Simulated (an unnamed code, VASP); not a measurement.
## PbF2: VASP beside the unnamed code

POSCAR

```
PbF2
1.0
    0.0000000000      2.9458082836      3.0771913330
    2.9458082836      0.0000000000      3.0771913330
    2.9458082836      2.9458082836      0.0000000000
Pb F
1 2
Direct
    0.0000000000      0.0000000000      0.0000000000
    0.2500000000      0.2500000000      0.2500000000
    0.7500000000      0.7500000000      0.7500000000
```

INCAR.step1

```
PREC = Accurate ; ENCUT = 660
ISMEAR = 0 ; SIGMA = 0.01
LREAL = F ; LASPH = T
NELM = 120 ; NBANDS = 21
GGA = PE ; ALGO = Normal
EDIFF = 1E-5 ; LWAVE = T
LCHARG = F ; GGA_COMPAT = F
```

File INCAR.step2:

```
PREC = Accurate ; ENCUT = 660
EDIFF = 1E-6 ; ISMEAR = 0
SIGMA = 0.01 ; LREAL = F
LASPH = T ; NELM = 120
ALGO = Normal ; ISIF = 2
LWAVE = F ; LCHARG = T
METAGGA = R2SCAN ; LMIXTAU = T
LELF = T ; LVHAR = T
NBANDS = 21 ; ISTART = 1
GGA_COMPAT = F
```

The input KPOINTS:

```
Automatic mesh
0
Gamma
  8 8 8
```

Input for the unnamed code:

```yaml
crystal:
  lattice:
    - [0.0, 2.9458082836, 3.077191333]
    - [2.9458082836, 0.0, 3.077191333]
    - [2.9458082836, 2.9458082836, 0.0]
  atoms:
    - { symbol: Pb, position: [0.0, 0.0, 0.0] }
    - { symbol: F, position: [0.25, 0.25, 0.25] }
    - { symbol: F, position: [0.75, 0.75, 0.75] }
kpoints:
  mp_grid: { grid: [8, 8, 8] }
  band_path:
    path:
      - [0.0, 0.0, 0.0]
      - [0.5, 0.0, 0.5]
      - [0.625, 0.25, 0.625]
      - [0.375, 0.375, 0.75]
      - [0.5, 0.5, 0.5]
      - [0.5, 0.25, 0.75]
      - [0.3125, 0.5, -0.1875]
      - [0.0, 0.5, 0.5]
    npoints: 1
hamiltonian:
  xc: r2scan
scf:
  occupations: { method: fixed }
  n_extra_bands: 4
output:
  forces: true
  stress: true
  eigenvalues: true
```

Change from the starting cell: uniaxial_z strain +4.5%.

Alike in both runs: task single point; functional r2SCAN; k mesh 8 × 8 × 8; no spin polarisation.

|  | VASP | unnamed code |
| --- | --- | --- |
| version | VASP 6.6.1 | unnamed code |
| potentials or method | VASP PAW PBE potentials, release 64 (Pb_d, F) | plane waves, PAW |
| plane-wave cutoff (eV) | 660 | 500 |
| occupations | gaussian, width 0.01 eV | fixed |
| valence electrons in the cell | 28 | 28 |

|  | VASP | unnamed code | unnamed code less VASP |
| --- | --- | --- | --- |
| gap on the k mesh at the Fermi level (eV) | 4.82 | 4.82 | -0.002 |
| pressure (GPa) | -2.3 | -2.1 | +0.17 |
| traceless stress, the component that is largest in VASP (GPa) | -1.62 | -1.63 | -0.008 |

VASP's potentials were made for PBE, not for r2SCAN.

Spin-orbit coupling is off throughout.

How long it took:

- unnamed code: 2.7 s of wall time on 4 threads of an Arm Neoverse V1, started by `dft run input.yaml --threads 4 --pin off --max-ram 5529MiB --backend cpu --events-out ev --progress --plain --runs-dir out`.

Each time is that of a single run on a host shared with other jobs, which can slow it. A time includes anything else that the run computed. The unnamed code was a development build.
